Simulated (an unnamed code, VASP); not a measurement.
## One calculation of K27BrCl26, two programs

```
K Br Cl
1.0
     0.00000    9.43941    9.43941
     9.43941    0.00000    9.43941
     9.43941    9.43941    0.00000
K Br Cl
27 1 26
Cartesian
  0.0000 0.0000 0.0000
  3.1465 3.1465 0.0000
  6.2929 6.2929 0.0000
  3.1465 0.0000 3.1465
  6.2929 3.1465 3.1465
  9.4394 6.2929 3.1465
  6.2929 0.0000 6.2929
  9.4394 3.1465 6.2929
  12.5859 6.2929 6.2929
  0.0000 3.1465 3.1465
  3.1465 6.2929 3.1465
  6.2929 9.4394 3.1465
  3.1465 3.1465 6.2929
  6.2929 6.2929 6.2929
  9.4394 9.4394 6.2929
  6.2929 3.1465 9.4394
  9.4394 6.2929 9.4394
  12.5859 9.4394 9.4394
  0.0000 6.2929 6.2929
  3.1465 9.4394 6.2929
  6.2929 12.5859 6.2929
  3.1465 6.2929 9.4394
  6.2929 9.4394 9.4394
  9.4394 12.5859 9.4394
  6.2929 6.2929 12.5859
  9.4394 9.4394 12.5859
  12.5859 12.5859 12.5859
  3.1465 3.1465 3.1465
  6.2929 6.2929 3.1465
  9.4394 9.4394 3.1465
  6.2929 3.1465 6.2929
  9.4394 6.2929 6.2929
  12.5859 9.4394 6.2929
  9.4394 3.1465 9.4394
  12.5859 6.2929 9.4394
  15.7323 9.4394 9.4394
  3.1465 6.2929 6.2929
  6.2929 9.4394 6.2929
  9.4394 12.5859 6.2929
  6.2929 6.2929 9.4394
  9.4394 9.4394 9.4394
  12.5859 12.5859 9.4394
  9.4394 6.2929 12.5859
  12.5859 9.4394 12.5859
  15.7323 12.5859 12.5859
  3.1465 9.4394 9.4394
  6.2929 12.5859 9.4394
  9.4394 15.7323 9.4394
  6.2929 9.4394 12.5859
  9.4394 12.5859 12.5859
  12.5859 15.7323 12.5859
  9.4394 9.4394 15.7323
  12.5859 12.5859 15.7323
  15.7323 15.7323 15.7323
```

Alike in both runs: task electric field gradients; functional PBE; k mesh 2 × 2 × 2; occupations fermi-dirac, width 0.01 eV; no spin polarisation.

|  | VASP | unnamed code |
| --- | --- | --- |
| version | VASP 6.6.1 | unnamed code |
| potentials or method | VASP PAW PBE potentials, release 64 (K_sv, Br, Cl) | plane-wave PAW, scalar-relativistic |
| plane-wave cutoff (eV) | 520 | 420 |
| valence electrons in the cell | 432 | 432 |

|  | VASP | unnamed code | unnamed code less VASP |
| --- | --- | --- | --- |
| gap on the k mesh at the Fermi level (eV) | 5.17 | 5.17 | +0.002 |
| pressure (GPa) | 0.9 | 0.9 | -0.02 |
| rms of the force components (eV/Å) | 0.039 | 0.038 | -0.0003 |

Atom by atom the forces differ by 0.000 eV/Å (rms over components).

Time and hardware:

- unnamed code: 45 s of wall time on 4 threads of an Arm Neoverse V2, started by `dft run input.yaml --threads 4 --pin off --max-ram 8192MiB --backend cpu --events-out ev --progress --plain --runs-dir out`.

Each run was timed once on a shared host, so it is rough. A run may also have computed things that aren't shown. The unnamed code was a development build.
